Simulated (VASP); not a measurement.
# TiH (Pm) in VASP: notebook, part 2 of 2

VASP 6.6.1. Earlier steps stand in the parts before.

### 3 Single point, LDA (shortest bond scaled by 0.8)

Contents of INCAR:

```
PREC     = Accurate       # precision mode
ENCUT    = 520            # plane-wave cutoff, eV
EDIFF    = 1E-6           # SCF threshold, eV
ISMEAR   = -1             # smearing method
SIGMA    = 0.05           # smearing width, eV
LREAL    = F              # projectors in reciprocal space
LASPH    = T              # aspherical terms in the spheres
NELM     = 80             # most SCF steps
ALGO     = Normal         # electronic algorithm
ISIF     = 2              # what is computed and relaxed
LWAVE    = F              # write WAVECAR
LCHARG   = T              # write CHGCAR
LELF     = T              # ELF
LVHAR    = T            
NBANDS   = 21             # bands
```

Contents of KPOINTS:

```
Automatic mesh
0
Gamma
  8 8 5
```

Contents of POSCAR:

```
TiH
1.0
    2.9474928546      0.0000000000      0.0000000000
    0.0000000000      2.9474928546      0.0000000000
    0.0000000000      0.0000000000      4.5681404800
Ti H
2 2
Direct
    0.4500000000      0.0000000000      0.4750000000
    0.0000000000      0.5000000000      0.0000000000
    0.0500000000      0.0000000000      0.2750000000
    0.0000000000      0.0000000000      0.7500000000
```

Potentials or basis: VASP PAW LDA potentials, release 64 (Ti_sv, H).

Started as:

```
cat potpaw_LDA.64/Ti_sv/POTCAR potpaw_LDA.64/H/POTCAR > POTCAR
mpirun -np 1 vasp_std > vasp.out
```

OUTCAR:

```text
PREC = Accurate
   ENCUT = 520
   EDIFF = 1E-6
   ISMEAR = -1
   LREAL = F
   LASPH = T
   NELM = 80
   ISIF = 2

 ion  position               nearest neighbor table
   1  0.450  0.000  0.475-   3 1.49   4 1.83
   2  0.000  0.500  0.000-   4 1.86   4 1.86
   3  0.050  0.000  0.275-   1 1.49
   4  0.000  0.000  0.750-   1 1.83   2 1.86   2 1.86

  LATTYP: Found a simple tetragonal cell.
 ALAT       =     2.9474928546
 C/A-ratio  =     1.5498393738

  Lattice vectors:

 A1 = (   2.9474928546,   0.0000000000,   0.0000000000)
 A2 = (   0.0000000000,   2.9474928546,   0.0000000000)
 A3 = (   0.0000000000,   0.0000000000,   4.5681404800)

Analysis of symmetry for initial positions (statically):
=====================================================================
 Subroutine PRICEL returns:
 Original cell was already a primitive cell.

 Routine SETGRP: Setting up the symmetry group for a
 simple tetragonal supercell.

 Subroutine GETGRP returns: Found  2 space group operations
 (whereof  2 operations were pure point group operations)
[... 162 lines left out ...]
  ext. energy  EPLUGINS =         0.00000000
  ---------------------------------------------------
  free energy    TOTEN  =       -25.09362839 eV

  energy without entropy =      -25.07586344  energy(sigma->0) =      -25.08474591

 E-fermi :   7.3112     XC(G=0): -11.7016

 val. band max:        7.3099809903   @ k =   0.0000   0.5000   0.2000
 cond. band min:       7.3258720861   @ k =   0.0000   0.0000   0.0000
 fundamental gap:      0.0158910959
 Fermi energy:         7.3111524921

 k-point     1 :       0.0000    0.0000    0.0000
  band No.  band energies     occupation
      1     -48.9357      2.00000
      2     -48.7687      2.00000
      3     -25.7805      2.00000
      4     -25.4571      2.00000
      5     -25.4103      2.00000
      6     -25.2907      2.00000
[... 565 lines left out ...]
     20      11.1684      0.00000
     21      15.0469      0.00000

 [... further k-points ...]
[... 5 lines left out ...]
  --------------------------------------------------------------------------------------
  -------------------------------------------------------------------------------------
  Total        1.2922312     -2.4041462     -0.0091683      0.0000000      0.0000000      2.7467243
  in kB       52.1681961    -97.0569143     -0.3701300      0.0000000      0.0000000    110.8870124
  external PRESSURE =     -15.0862827 kB  Pullay stress =       0.0000000 kB

 VOLUME and BASIS-vectors are now :
 -----------------------------------------------------------------------------
  energy-cutoff  :      520.00
  volume of cell :       39.69
      direct lattice vectors                 reciprocal lattice vectors
     2.947492855  0.000000000  0.000000000     0.339271391  0.000000000  0.000000000
     0.000000000  2.947492855  0.000000000     0.000000000  0.339271391  0.000000000
     0.000000000  0.000000000  4.568140480     0.000000000  0.000000000  0.218907454

 POSITION                                       TOTAL-FORCE (eV/Angst)
 -----------------------------------------------------------------------------------
      1.32637      0.00000      2.16987         4.240214      0.000000      2.795610
      0.00000      1.47375      0.00000        -0.075765      0.000000      0.145185
      0.14737      0.00000      1.25624        -3.764171      0.000000     -2.798212
      0.00000      0.00000      3.42611        -0.400278      0.000000     -0.142584
 -----------------------------------------------------------------------------------
    total drift:                               -0.000168      0.000000     -0.000159

  FREE ENERGIE OF THE ION-ELECTRON SYSTEM (eV)
  ---------------------------------------------------
  free  energy   TOTEN  =       -25.0936283901 eV

  energy  without entropy=      -25.0758634398  energy(sigma->0) =      -25.08474591
```

OSZICAR:

```text
N       E                     dE             d eps       ncg     rms          rms(c)
DAV:   1     0.281145854459E+03    0.28115E+03   -0.13667E+04  4410   0.150E+03
DAV:   2     0.211386460399E+01   -0.27903E+03   -0.27278E+03  4518   0.439E+02
DAV:   3    -0.276051589352E+02   -0.29719E+02   -0.29406E+02  8098   0.121E+02
DAV:   4    -0.290625782007E+02   -0.14574E+01   -0.14528E+01  5431   0.266E+01
DAV:   5    -0.291280664618E+02   -0.65488E-01   -0.65485E-01  6502   0.417E+00    0.167E+01
DAV:   6    -0.253432074080E+02    0.37849E+01   -0.12264E+01  5035   0.365E+01    0.460E+00
DAV:   7    -0.259466700132E+02   -0.60346E+00   -0.91483E+00  6743   0.202E+01    0.787E+00
DAV:   8    -0.250978136916E+02    0.84886E+00   -0.46212E+00  5802   0.119E+01    0.192E+00
DAV:   9    -0.250902496171E+02    0.75641E-02   -0.12364E-01  5134   0.315E+00    0.644E-01
DAV:  10    -0.250932179144E+02   -0.29683E-02   -0.21654E-02  6187   0.144E+00    0.286E-01
DAV:  11    -0.250935746949E+02   -0.35678E-03   -0.33682E-03  5681   0.692E-01    0.684E-02
DAV:  12    -0.250936412008E+02   -0.66506E-04   -0.37988E-04  6399   0.223E-01    0.366E-02
DAV:  13    -0.250936293234E+02    0.11877E-04   -0.65795E-05  6317   0.925E-02    0.117E-02
DAV:  14    -0.250936283901E+02    0.93332E-06   -0.63676E-06  5014   0.240E-02
   1 F= -.25093628E+02 E0= -.25084746E+02  d E =-.177650E-01
```

stdout:

```text
POSCAR found type information on POSCAR TiH
 POSCAR found :  2 types and       4 ions
 scaLAPACK will be used
 LDA part: xc-table for (Slater(with rela. corr.)+CA(PZ))
 , standard interpolation
 POSCAR, INCAR and KPOINTS ok, starting setup
 FFT: planning ... GRIDC
 FFT: planning ... GRID_SOFT
 FFT: planning ... GRID
 WAVECAR not read
 entering main loop
```

Run time: 30 s. Hardware: 1 thread of Intel Xeon 6975P-C (Granite Rapids), shared host; peak memory 0.19 GiB.

Results:

```yaml
Free_energy: -25.0936 eV
Pressure: -1.5 GPa
Largest_force: 5.079 eV/Å
Band_gap_on_the_k_mesh: zero (band 13 reaches 7.57 eV, above the bottom of band 14 at 7.15 eV)
```

Forces in eV/Å, atoms in the order of the input:
```
Ti   4.240  0.000  2.796
Ti  -0.076  0.000  0.145
H   -3.764  0.000 -2.798
H   -0.400  0.000 -0.143
```

Levels at points of the mesh, in eV from the Fermi level:
| k point | band 11 | band 12 | band 13 | band 14 | band 15 | band 16 |
| --- | --- | --- | --- | --- | --- | --- |
| (0.00, 0.00, 0.00) | -2.55 | -2.33 | 0.01 | 0.55 | 0.60 | 1.57 |
| (0.50, 0.00, 0.00) | -2.05 | -0.77 | -0.58 | 0.02 | 1.19 | 1.37 |
| (0.00, 0.50, 0.00) | -2.08 | -0.71 | -0.55 | -0.16 | 1.20 | 1.51 |
| (0.50, 0.50, 0.00) | -2.54 | -2.45 | -1.44 | 2.49 | 2.56 | 2.91 |

Caveat: the cell differs from its parent crystal (shortest bond scaled by 0.8); forces of over 1 eV/Å act on the atoms, so gaps and moduli don't describe the material at rest.

### 4 Single point, LDA (shortest bond scaled by 0.62)

Contents of INCAR:

```
SYSTEM = TiH
  PREC = Accurate
  ENCUT = 520
  EDIFF = 1E-7
  ISMEAR = -1
  SIGMA = 0.05
  LREAL = .FALSE.
  LASPH = .TRUE.
  NELM = 80
  ALGO = Normal
  ISIF = 2
  LWAVE = .FALSE.
  LCHARG = .FALSE.
  NBANDS = 21
```

Contents of KPOINTS:

```
regular mesh
0
G
  8 8 5
  0 0 0
```

Contents of POSCAR:

```
TiH
1.0
    2.9474928546      0.0000000000      0.0000000000
    0.0000000000      2.9474928546      0.0000000000
    0.0000000000      0.0000000000      4.5681404800
Ti H
2 2
Direct
    0.4050000000      0.0000000000      0.4525000000
    0.0000000000      0.5000000000      0.0000000000
    0.0950000000      0.0000000000      0.2975000000
    0.0000000000      0.0000000000      0.7500000000
```

Started as:

```
cat potpaw_LDA.64/Ti_sv/POTCAR potpaw_LDA.64/H/POTCAR > POTCAR
mpirun -np 1 vasp_std > vasp.out
```

It took 32 s on 1 thread of Intel Xeon 6975P-C (Granite Rapids), shared host; peak memory 0.19 GiB.

Results (log left out):

```yaml
Free_energy: -21.4699 eV
Pressure: 18.1 GPa
Largest_force: 19.979 eV/Å
Band_gap_on_the_k_mesh: zero (band 13 reaches 7.43 eV, above the bottom of band 14 at 7.05 eV)
```

Forces in eV/Å, atoms in the order of the input:
```
Ti   16.049   0.000  11.900
Ti   -0.332   0.000  -0.086
H   -15.198   0.000 -11.747
H    -0.518   0.000  -0.066
```

Stress tensor (GPa, compression positive):
```
 43.28   0.00  40.54
  0.00 -12.40   0.00
 40.54   0.00  23.33
```

Levels at points of the mesh, in eV from the Fermi level:
```csv
k point,band 11,band 12,band 13,band 14,band 15,band 16
"(0.00, 0.00, 0.00)",-2.51,-2.17,0.04,0.54,0.55,1.77
"(0.50, 0.00, 0.00)",-1.96,-0.87,-0.57,0.30,0.95,1.30
"(0.00, 0.50, 0.00)",-2.01,-0.70,-0.54,-0.16,0.92,1.66
"(0.50, 0.50, 0.00)",-2.46,-2.30,-1.36,2.21,2.34,2.93
```

Caveat: the cell differs from its parent crystal (shortest bond scaled by 0.62); forces of over 1 eV/Å act on the atoms, so gaps and moduli don't describe the material at rest.

### 5 Single point, LDA (shortest bond scaled by 0.62)

Contents of INCAR:

```
PREC = Accurate ; ENCUT = 520
EDIFF = 1E-6 ; ISMEAR = -1
SIGMA = 0.05 ; LREAL = F
LASPH = T ; NELM = 100
ALGO = Normal ; ISIF = 2
LWAVE = F ; LCHARG = T
GGA = CA ; LELF = T
LVHAR = T ; NBANDS = 21
```

Contents of KPOINTS:

```
Automatic mesh
0
Gamma
  8 8 5
```

POSCAR is that of step 4.

Started as:

```
cat potpaw_LDA.64/Ti_sv/POTCAR potpaw_LDA.64/H/POTCAR > POTCAR
mpirun -np 1 vasp_std > vasp.out
```

Wall time 29 s (1 thread of Intel Xeon 6975P-C (Granite Rapids), shared host); peak memory 0.19 GiB.

Results (log left out):

* Free energy: -21.4699 eV
* Pressure: 18.1 GPa
* Largest force: 19.980 eV/Å
* Band gap on the k mesh: zero (band 13 reaches 7.43 eV, above the bottom of band 14 at 7.05 eV)

Forces on the atoms (eV/Å):
```
Ti   16.050   0.000  11.900
Ti   -0.332   0.000  -0.087
H   -15.199   0.000 -11.747
H    -0.519   0.000  -0.066
```

Stress tensor (GPa, compression positive):
```
 43.29   0.00  40.54
  0.00 -12.40   0.00
 40.54   0.00  23.34
```

Levels at points of the mesh, in eV from the Fermi level:
```
           k point  band 10  band 11  band 12  band 13  band 14  band 15  band 16  band 17
(0.00, 0.00, 0.00)    -4.12    -2.51    -2.17     0.04     0.54     0.55     1.77     2.40
(0.50, 0.00, 0.00)    -5.13    -1.96    -0.87    -0.57     0.30     0.95     1.30     1.93
(0.00, 0.50, 0.00)    -4.94    -2.01    -0.70    -0.54    -0.16     0.92     1.66     1.74
(0.50, 0.50, 0.00)    -3.82    -2.46    -2.30    -1.36     2.21     2.34     2.93     2.98
```

Caveat: the cell differs from its parent crystal (shortest bond scaled by 0.62); forces of over 1 eV/Å act on the atoms, so gaps and moduli don't describe the material at rest.
